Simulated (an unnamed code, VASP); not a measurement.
**TePb in VASP and in the unnamed code**

```
CELL_PARAMETERS angstrom
0.00000 3.08582 3.08582
3.08582 0.00000 3.08582
3.08582 3.08582 0.00000
ATOMIC_POSITIONS crystal
Pb 0.00000 0.00000 0.00000
Te 0.50000 0.50000 0.50000
```

Change from the starting cell: hydrostatic strain -5.6%.

Alike in both runs: task single point; functional r2SCAN; k mesh 8 × 8 × 8; no spin polarisation.

|  | VASP | unnamed code |
| --- | --- | --- |
| version | VASP 6.6.1 | unnamed code |
| potentials or method | VASP PAW PBE potentials, release 64 (Pb_d, Te) | plane waves, PAW |
| plane-wave cutoff (eV) | 520 | 500 |
| occupations | gaussian, width 0.01 eV | fixed |
| valence electrons in the cell | 20 | 30 |

|  | VASP | unnamed code | unnamed code less VASP |
| --- | --- | --- | --- |
| gap on the k mesh at the Fermi level (eV) | 0.64 | 0.63 | -0.007 |
| pressure (GPa) | 10.6 | 10.6 | -0.03 |

VASP's potentials were made for PBE, not for r2SCAN. VASP's potentials hold 20 valence electrons a cell and the unnamed code's 30, so a difference there can come from the potentials and not from the codes.

Neither program's run includes spin-orbit coupling.

Time and hardware:

|  | VASP | unnamed code |
| --- | --- | --- |
| wall time | not given | 3.5 s |
| run on | 1 core | 4 threads |
| processor | Intel Xeon 6975P-C (Granite Rapids) | Arm Neoverse N1 |
| launch command | `mpirun -np 1 vasp_std > vasp.out` | `dft run input.yaml --threads 4 --pin off --max-ram 3686MiB --backend cpu --events-out ev --progress --plain --runs-dir out` |

Each run was timed once on a host shared with other jobs, which can slow it. A time includes anything else that the run computed. The unnamed code was a development build. These times show the scale of the cost.
